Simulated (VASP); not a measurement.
The system is Si2Ni.

```
Si Ni
1.0
     0.00000    2.72412    2.72412
     2.72412    0.00000    2.72412
     2.72412    2.72412    0.00000
Si Ni
2 1
Direct
  0.25000 0.25000 0.25000
  0.75000 0.75000 0.75000
  0.00000 0.00000 0.00000
```

* Program: VASP 6.6.1
* Task: relaxation of cell and atoms
* Functional: r2SCAN
* Potentials or basis: VASP PAW PBE potentials, release 64 (Si, Ni)
* Cutoff: 660 eV
* k mesh: 14 × 14 × 14
* Occupations: gaussian, width 0.1 eV
* Spin: no spin polarisation

At the start: pressure -4.9 GPa; volume 13.48 Å³/atom.

**Question.** Where does the relaxation end?

**Answer.** Over 3 steps the energy falls by 7.8 meV/atom and the volume is 13.00 Å³/atom (-3.5 %); space group Fm-3m (No. 225, to 0.1 Å) before and after.

Step by step:
| step | energy change (eV) | largest force (eV/Å) | pressure (GPa) | volume (Å³) |
| --- | --- | --- | --- | --- |
| 1 | 0.0000 | 0.0000 | -4.90 | 40.43 |
| 2 | -0.0110 | 0.0000 | 4.21 | 38.07 |
| 3 | -0.0233 | 0.0000 | 0.11 | 39.01 |

Final structure:
```yaml
crystal:
  lattice:
    - [0.00000, 2.69185, 2.69185]
    - [2.69185, 0.00000, 2.69185]
    - [2.69185, 2.69185, 0.00000]
  atoms:
    - { symbol: Si, position: [0.25000, 0.25000, 0.25000] }
    - { symbol: Si, position: [0.75000, 0.75000, 0.75000] }
    - { symbol: Ni, position: [0.00000, 0.00000, 0.00000] }
```

Caveat: the PAW data sets were made with another functional, which shifts forces and pressure a little.

The r2SCAN cell relaxation behind this (3 atoms in its input) took 15 min of wall time on one MPI rank of virtual AMD Turin. Command: `mpirun -np 1 vasp_std > vasp.out`. The host was shared with other jobs, which can slow a run.
